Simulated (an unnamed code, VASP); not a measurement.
# NaH3C4O5 in VASP and in the unnamed code

```
Na H C O
1.0
     3.66048    0.00000   -0.00590
     0.00000    8.14715    0.00000
    -1.33049    0.00000    9.32363
Na H C O
2 6 8 10
Cartesian
  1.2433 1.1125 3.2961
  0.5780 7.0347 7.9579
  3.1991 0.2943 1.2357
  2.5338 7.8528 5.8975
  3.0766 1.8553 1.1932
  2.4114 6.2918 5.8550
  1.3482 4.0311 9.1012
  2.0134 4.1161 4.4394
  0.8014 4.5142 2.6113
  0.1361 3.6329 7.2731
  0.0775 4.5553 1.3654
  -0.5877 3.5918 6.0272
  0.1241 6.0069 1.3037
  -0.5412 2.1402 5.9655
  0.8385 6.0196 2.6377
  0.1732 2.1275 7.2995
  3.0818 1.0934 1.8085
  2.4166 7.0537 6.4703
  1.2492 3.5965 3.3560
  0.5840 4.5507 8.0178
  3.2354 3.6255 0.5987
  2.5702 4.5217 5.2605
  3.4131 6.8698 0.4718
  2.7479 1.2774 5.1336
  1.2682 6.8743 3.4068
  0.6030 1.2729 8.0686
```

Alike in both runs: functional PBE; dispersion D3(BJ); k mesh 6 × 4 × 2; occupations gaussian, width 0.02 eV; no spin polarisation.

The unnamed code relaxed the structure, and its values are those at the end. VASP's run is a single point on that final structure, the one shown.

|  | VASP | unnamed code |
| --- | --- | --- |
| version | VASP 6.6.1 | unnamed code |
| potentials or method | VASP PAW PBE potentials, release 64 (Na_pv, H, C, O) | scalar-relativistic, plane waves, PAW |
| plane-wave cutoff (eV) | 520 | 420 |
| valence electrons in the cell | 112 | 116 |

|  | VASP | unnamed code | unnamed code less VASP |
| --- | --- | --- | --- |
| gap on the k mesh at the Fermi level (eV) | 2.67 | 2.68 | +0.007 |
| least direct gap on the mesh (eV) | 2.72 | 2.73 | +0.006 |
| pressure (GPa) | 0.6 | 0.0 | -0.54 |
| rms of the force components (eV/Å) | 0.147 | 0.003 | -0.1440 |

One of these differences is far larger than is usual between the two programs; its cause wasn't traced. VASP's potentials hold 112 valence electrons a cell and the unnamed code's 116, so a difference there can come from the potentials and not from the codes.

Noted on VASP's run: the standard files for N, O and F lose accuracy on very short bonds.

Time and hardware:

|  | VASP | unnamed code |
| --- | --- | --- |
| wall time | not given | 47 s |
| run on | 1 core | 4 threads |
| processor | Intel Xeon Platinum 8375C (Ice Lake) | Arm Neoverse V2 |
| launch command | `mpirun -np 1 vasp_std > vasp.out` | `dft run input.yaml --threads 4 --pin off --max-ram 9216MiB --backend cpu --events-out ev --progress --plain --runs-dir out` |

Each run was timed once on a host shared with other jobs, which can slow it. The unnamed code's time covers its whole relaxation, of 3 steps. The unnamed code was a development build. These times show the scale of the cost.
